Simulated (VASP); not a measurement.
# ZrO2 (Fm-3m) in VASP: notebook

The runs below take ZrO2 through single point, with PBE.

Program: VASP 6.6.1. These are calculated values, not measurements. Logs are shortened: lines on timing, memory, paths and dates and some standing lists are left out, and cuts for length are marked.

## 1. The cell of the first run

Symmetry: Fm-3m, No. 225, cubic system. Conventional cell: a = 5.090 Å, b = 5.090 Å, c = 5.090 Å, α = 90.00°, β = 90.00°, γ = 90.00°. Zr (site symmetry m-3m) has 8 O at 2.20 Å within 2.9 Å. O (site symmetry -43m) has 4 Zr at 2.20 Å and 6 O at 2.55 Å within 2.9 Å.

## 2. Single point, PBE

Input file INCAR:

```
SYSTEM = ZrO2
PREC = Accurate
ENCUT = 600
EDIFF = 1E-6
ISMEAR = 0
SIGMA = 0.013000000000000001
LREAL = .False.
LASPH = .True.
NELM = 120
ALGO = Normal
ISIF = 2
LWAVE = .False.
LCHARG = .True.
GGA = PE
LELF = .True.
LVHAR = .True.
NBANDS = 19
GGA_COMPAT = .False.
```

Input file KPOINTS:

```
regular mesh
0
Gamma
  9 9 9
  0 0 0
```

Input file POSCAR:

```
ZrO2
1.0
    0.0000000000      2.5450727058      2.5450727058
    2.5450727058      0.0000000000      2.5450727058
    2.5450727058      2.5450727058      0.0000000000
Zr O
1 2
Direct
    0.0000000000      0.0000000000      0.0000000000
    0.7500000000      0.7500000000      0.7500000000
    0.2500000000      0.2500000000      0.2500000000
```

Potentials or basis: VASP PAW PBE potentials, release 64 (Zr_sv, O).

Started as:

```
$ cat potpaw_PBE.64/Zr_sv/POTCAR potpaw_PBE.64/O/POTCAR > POTCAR
$ mpirun -np 1 vasp_std > vasp.out
```

OUTCAR:

```text
SYSTEM = ZrO2
   PREC = Accurate
   ENCUT = 600
   EDIFF = 1E-6
   ISMEAR = 0
   LREAL = .False.
   LASPH = .True.
   NELM = 120
   ISIF = 2
   GGA = PE

 ion  position               nearest neighbor table
   1  0.000  0.000  0.000-   2 2.20   2 2.20   2 2.20   2 2.20   3 2.20   3 2.20   3 2.20   3 2.20

   2  0.750  0.750  0.750-   1 2.20   1 2.20   1 2.20   1 2.20
   3  0.250  0.250  0.250-   1 2.20   1 2.20   1 2.20   1 2.20

  LATTYP: Found a face centered cubic cell.
 ALAT       =     5.0901454116

  Lattice vectors:

 A1 = (   0.0000000000,   2.5450727058,   2.5450727058)
 A2 = (   2.5450727058,   0.0000000000,   2.5450727058)
 A3 = (   2.5450727058,   2.5450727058,   0.0000000000)

Analysis of symmetry for initial positions (statically):
=====================================================================
 Subroutine PRICEL returns:
 Original cell was already a primitive cell.

 Routine SETGRP: Setting up the symmetry group for a
 face centered cubic supercell.

 Subroutine GETGRP returns: Found 48 space group operations
 (whereof 48 operations were pure point group operations)
 out of a pool of 48 trial point group operations.

The static configuration has the point symmetry O_h .

Analysis of symmetry for dynamics (positions and initial velocities):
=====================================================================
 Subroutine PRICEL returns:
 Original cell was already a primitive cell.

 Routine SETGRP: Setting up the symmetry group for a
 face centered cubic supercell.

 Subroutine GETGRP returns: Found 48 space group operations
 (whereof 48 operations were pure point group operations)
 out of a pool of 48 trial point group operations.

The dynamic configuration has the point symmetry O_h .

 Subroutine INISYM returns: Found 48 space group operations
 (whereof 48 operations are pure point group operations),
 and found     1 'primitive' translations

----------------------------------------------------------------------------------------

                                     Primitive cell

  volume of cell :      32.9709

  direct lattice vectors                    reciprocal lattice vectors
     0.000000000  2.545072706  2.545072706    -0.196458042  0.196458042  0.196458042
     2.545072706  0.000000000  2.545072706     0.196458042 -0.196458042  0.196458042
     2.545072706  2.545072706  0.000000000     0.196458042  0.196458042 -0.196458042

  length of vectors
     3.599276338  3.599276338  3.599276338     0.340275310  0.340275310  0.340275310

[... 83 lines left out ...]
   LREAL  =      F    real-space projection
   EDIFFG = 0.1E-04   stopping-criterion for IOM
   NSW    =      0    number of steps for IOM
   IBRION =     -1    ionic relax: 0-MD 1-quasi-New 2-CG
   NFREE  =      0    steps in history (QN), initial steepest desc. (CG)
   ISIF   =      2    stress and relaxation
   ISYM   =      2    0-nonsym 1-usesym 2-fastsym
   POTIM  = 0.5000    time-step for ionic-motion
   TEBEG  =    0.0;   TEEND  =   0.0 temperature during run
   PSTRESS=    0.0 pullay stress
   NELECT =      24.0000    total number of electrons
   NUPDOWN=      -1.0000    fix difference up-down
   EMIN   =  10.00;   EMAX   =-10.00  energy-range for DOS
   EFERMI =   0.00;   METHOD = LEGACY
   ISMEAR =     0;   SIGMA  =   0.01  broadening in eV -4-tet -1-fermi 0-gaus
   EFERMI_NEDOS =   21; number of points for ismear=-14 and -15
   IALGO  =     38    algorithm
   IMIX   =      4    mixing-type and parameters
     AMIX     =   0.40;   BMIX     =  1.00
     AMIX_MAG =   1.60;   BMIX_MAG =  1.00
  volume/ion in A,a.u.               =      10.99        74.17
  Fermi-wavevector in a.u.,A,eV,Ry     =   1.472657  2.782919 29.507224  2.168720
  Thomas-Fermi vector in A             =   2.587645
   LORBIT       =      0    0 simple, 1 ext, 2 COOP (PROOUT), +10 PAW based schemes
   GGA     = PE    functional components
   LHFCALC =     F    Hartree Fock is set to
   AEXX    =    0.0000 exact exchange contribution
   IVDW    =     0    specifies the selected vdW correction
   LEPSILON=     F    determine dielectric tensor
   LRPA    =     F    only Hartree local field effects (RPA)
 non-spin polarized calculation
 Gauss-broadening in eV      SIGMA  =   0.01
  energy-cutoff  :      600.00
  volume of cell :       32.97
 maximum number of plane-waves:      1114
 NGX is ok and might be reduce to    30
   NGX = 15   NGY = 15   NGZ = 15

 number of electron      23.9999995 magnetization

 Free energy of the ion-electron system (eV)
  ---------------------------------------------------
  ext. energy  EPLUGINS =         0.00000000
  ---------------------------------------------------
  free energy    TOTEN  =       -28.56593864 eV

  energy without entropy =      -28.56593864  energy(sigma->0) =      -28.56593864

 E-fermi :   7.2918     XC(G=0): -11.7820

 val. band max:        7.1703462653   @ k =  -0.4444   0.4444   0.0000
 cond. band min:      10.5744280458   @ k =   0.0000   0.0000   0.0000
 fundamental gap:      3.4040817806
 Fermi energy:         7.2917891983

 k-point     1 :       0.0000    0.0000    0.0000
  band No.  band energies     occupation
      1     -40.8675      2.00000
      2     -18.6878      2.00000
      3     -18.6878      2.00000
      4     -18.6878      2.00000
      5     -10.9747      2.00000
      6      -8.4183      2.00000
[... 505 lines left out ...]
      6      -8.9299      2.00000
[... 11 lines left out ...]
     18      19.4081      0.00000
     19      22.1641      0.00000

 [... further k-points ...]

------------------------ aborting loop because EDIFF is reached ----------------------------------------

  FORCE on cell =-STRESS in cart. coord.  units (eV):
  Direction    XX          YY          ZZ          XY          YZ          ZX
  --------------------------------------------------------------------------------------
  -------------------------------------------------------------------------------------
  Total        0.7762534      0.7762534      0.7762534      0.0000000     -0.0000000     -0.0000000
  in kB       37.7210296     37.7210296     37.7210296      0.0000000     -0.0000000     -0.0000000
  external PRESSURE =      37.7210296 kB  Pullay stress =       0.0000000 kB

 VOLUME and BASIS-vectors are now :
 -----------------------------------------------------------------------------
  energy-cutoff  :      600.00
  volume of cell :       32.97
      direct lattice vectors                 reciprocal lattice vectors
     0.000000000  2.545072706  2.545072706    -0.196458042  0.196458042  0.196458042
     2.545072706  0.000000000  2.545072706     0.196458042 -0.196458042  0.196458042
     2.545072706  2.545072706  0.000000000     0.196458042  0.196458042 -0.196458042

 POSITION                                       TOTAL-FORCE (eV/Angst)
 -----------------------------------------------------------------------------------
      0.00000      0.00000      0.00000         0.000000      0.000000      0.000000
      3.81761      3.81761      3.81761         0.000000      0.000000      0.000000
      1.27254      1.27254      1.27254        -0.000000     -0.000000     -0.000000
 -----------------------------------------------------------------------------------
    total drift:                                0.000000     -0.000000      0.000000

  FREE ENERGIE OF THE ION-ELECTRON SYSTEM (eV)
  ---------------------------------------------------
  free  energy   TOTEN  =       -28.5659386407 eV

  energy  without entropy=      -28.5659386407  energy(sigma->0) =      -28.56593864
```

It took 22 s on 1 thread of Intel Xeon 8259CL, shared host; peak memory 0.18 GiB.

Results:

```
Free energy            : -28.5659 eV
Pressure               : 3.8 GPa
Band gap on the k mesh : 3.40 eV (least direct gap 3.88 eV)
```

Caveat: the cell stands under pressure; an odd mesh through Γ misses points on the zone boundary, where band edges can lie.

## 3. Single point, PBE

Input file INCAR:

```
PREC     = Accurate       # precision mode
ENCUT    = 600            # plane-wave cutoff, eV
EDIFF    = 1E-6           # SCF threshold, eV
ISMEAR   = 0              # smearing method
SIGMA    = 0.014          # smearing width, eV
LREAL    = False          # projectors in reciprocal space
LASPH    = True           # aspherical terms in the spheres
NELM     = 120            # most SCF steps
ALGO     = Normal         # electronic algorithm
ISIF     = 2              # what is computed and relaxed
LWAVE    = False          # write WAVECAR
LCHARG   = False          # write CHGCAR
GGA      = PE             # functional
NBANDS   = 19             # bands
GGA_COMPAT= False
```

Input file KPOINTS:

```
Automatic mesh
0
Gamma
  9 9 9
```

POSCAR is that of step 2.

Potentials or basis: VASP PAW PBE potentials, release 64 (Zr_sv, O).

Started as:

```
$ cat potpaw_PBE.64/Zr_sv/POTCAR potpaw_PBE.64/O/POTCAR > POTCAR
$ mpirun -np 1 vasp_std > vasp.out
```

OUTCAR:

```text
PREC = Accurate
   ENCUT = 600
   EDIFF = 1E-6
   ISMEAR = 0
   LREAL = False
   LASPH = True
   NELM = 120
   ISIF = 2
   GGA = PE

 ion  position               nearest neighbor table
   1  0.000  0.000  0.000-   2 2.20   2 2.20   2 2.20   2 2.20   3 2.20   3 2.20   3 2.20   3 2.20

   2  0.750  0.750  0.750-   1 2.20   1 2.20   1 2.20   1 2.20
   3  0.250  0.250  0.250-   1 2.20   1 2.20   1 2.20   1 2.20

  LATTYP: Found a face centered cubic cell.
 ALAT       =     5.0901454116

  Lattice vectors:

 A1 = (   0.0000000000,   2.5450727058,   2.5450727058)
 A2 = (   2.5450727058,   0.0000000000,   2.5450727058)
 A3 = (   2.5450727058,   2.5450727058,   0.0000000000)

Analysis of symmetry for initial positions (statically):
=====================================================================
 Subroutine PRICEL returns:
 Original cell was already a primitive cell.

 Routine SETGRP: Setting up the symmetry group for a
 face centered cubic supercell.

 Subroutine GETGRP returns: Found 48 space group operations
 (whereof 48 operations were pure point group operations)
 out of a pool of 48 trial point group operations.

[... 163 lines left out ...]
  energy without entropy =      -28.56593864  energy(sigma->0) =      -28.56593864

 E-fermi :   7.2918     XC(G=0): -11.7820

 val. band max:        7.1703462652   @ k =  -0.4444   0.4444   0.0000
 cond. band min:      10.5744280459   @ k =   0.0000   0.0000   0.0000
 fundamental gap:      3.4040817806
 Fermi energy:         7.2917891983

 k-point     1 :       0.0000    0.0000    0.0000
  band No.  band energies     occupation
      1     -40.8675      2.00000
      2     -18.6878      2.00000
      3     -18.6878      2.00000
      4     -18.6878      2.00000
      5     -10.9747      2.00000
      6      -8.4183      2.00000
[... 505 lines left out ...]
      6      -8.9299      2.00000
[... 11 lines left out ...]
     18      19.4081      0.00000
     19      22.1641      0.00000

 [... further k-points ...]

------------------------ aborting loop because EDIFF is reached ----------------------------------------

  FORCE on cell =-STRESS in cart. coord.  units (eV):
  Direction    XX          YY          ZZ          XY          YZ          ZX
  --------------------------------------------------------------------------------------
  -------------------------------------------------------------------------------------
  Total        0.7762534      0.7762534      0.7762534     -0.0000000     -0.0000000      0.0000000
  in kB       37.7210295     37.7210295     37.7210295     -0.0000000     -0.0000000      0.0000000
  external PRESSURE =      37.7210295 kB  Pullay stress =       0.0000000 kB

 VOLUME and BASIS-vectors are now :
 -----------------------------------------------------------------------------
  energy-cutoff  :      600.00
  volume of cell :       32.97
      direct lattice vectors                 reciprocal lattice vectors
     0.000000000  2.545072706  2.545072706    -0.196458042  0.196458042  0.196458042
     2.545072706  0.000000000  2.545072706     0.196458042 -0.196458042  0.196458042
     2.545072706  2.545072706  0.000000000     0.196458042  0.196458042 -0.196458042

 POSITION                                       TOTAL-FORCE (eV/Angst)
 -----------------------------------------------------------------------------------
      0.00000      0.00000      0.00000        -0.000000     -0.000000     -0.000000
      3.81761      3.81761      3.81761         0.000000      0.000000      0.000000
      1.27254      1.27254      1.27254        -0.000000     -0.000000     -0.000000
 -----------------------------------------------------------------------------------
    total drift:                                0.000000     -0.000000      0.000000

  FREE ENERGIE OF THE ION-ELECTRON SYSTEM (eV)
  ---------------------------------------------------
  free  energy   TOTEN  =       -28.5659386407 eV

  energy  without entropy=      -28.5659386407  energy(sigma->0) =      -28.56593864
```

OSZICAR:

```text
N       E                     dE             d eps       ncg     rms          rms(c)
DAV:   1     0.200870414949E+03    0.20087E+03   -0.15437E+04  1330   0.144E+03
DAV:   2    -0.246462825903E+02   -0.22552E+03   -0.21924E+03  1638   0.363E+02
DAV:   3    -0.345692317040E+02   -0.99229E+01   -0.98635E+01  1826   0.734E+01
DAV:   4    -0.349013962591E+02   -0.33216E+00   -0.33136E+00  1854   0.100E+01
DAV:   5    -0.349054856519E+02   -0.40894E-02   -0.40883E-02  1596   0.120E+00    0.242E+01
DAV:   6    -0.286616927667E+02    0.62438E+01   -0.23199E+01  1403   0.396E+01    0.837E+00
DAV:   7    -0.285971243012E+02    0.64568E-01   -0.97797E-01  1577   0.776E+00    0.678E+00
DAV:   8    -0.285851326522E+02    0.11992E-01   -0.37108E-01  1459   0.569E+00    0.299E+00
DAV:   9    -0.285648387688E+02    0.20294E-01   -0.58197E-02  1458   0.218E+00    0.340E-01
DAV:  10    -0.285661620024E+02   -0.13232E-02   -0.66216E-03  1543   0.765E-01    0.373E-01
DAV:  11    -0.285659111958E+02    0.25081E-03   -0.90780E-04  1438   0.306E-01    0.497E-02
DAV:  12    -0.285659491934E+02   -0.37998E-04   -0.92280E-05  1526   0.746E-02    0.625E-02
DAV:  13    -0.285659378525E+02    0.11341E-04   -0.41412E-05  1568   0.522E-02    0.746E-03
DAV:  14    -0.285659390284E+02   -0.11759E-05   -0.44562E-06  1510   0.215E-02    0.126E-02
DAV:  15    -0.285659386407E+02    0.38775E-06   -0.10394E-06  1133   0.946E-03
   1 F= -.28565939E+02 E0= -.28565939E+02  d E =-.272087E-36
```

stdout:

```text
POSCAR found type information on POSCAR ZrO
 POSCAR found :  2 types and       3 ions
 scaLAPACK will be used
 LDA part: xc-table for (Slater+PW92), standard interpolation
 POSCAR, INCAR and KPOINTS ok, starting setup
 FFT: planning ... GRIDC
 FFT: planning ... GRID_SOFT
 FFT: planning ... GRID
 WAVECAR not read
 entering main loop
```

Wall time 27 s (1 thread of Intel Xeon 8259CL, shared host); peak memory 0.18 GiB.

What came out:

```
Free energy            : -28.5659 eV
Pressure               : 3.8 GPa
Band gap on the k mesh : 3.40 eV (least direct gap 3.88 eV)
```

Caveat: the cell stands under pressure; an odd mesh through Γ misses points on the zone boundary, where band edges can lie.
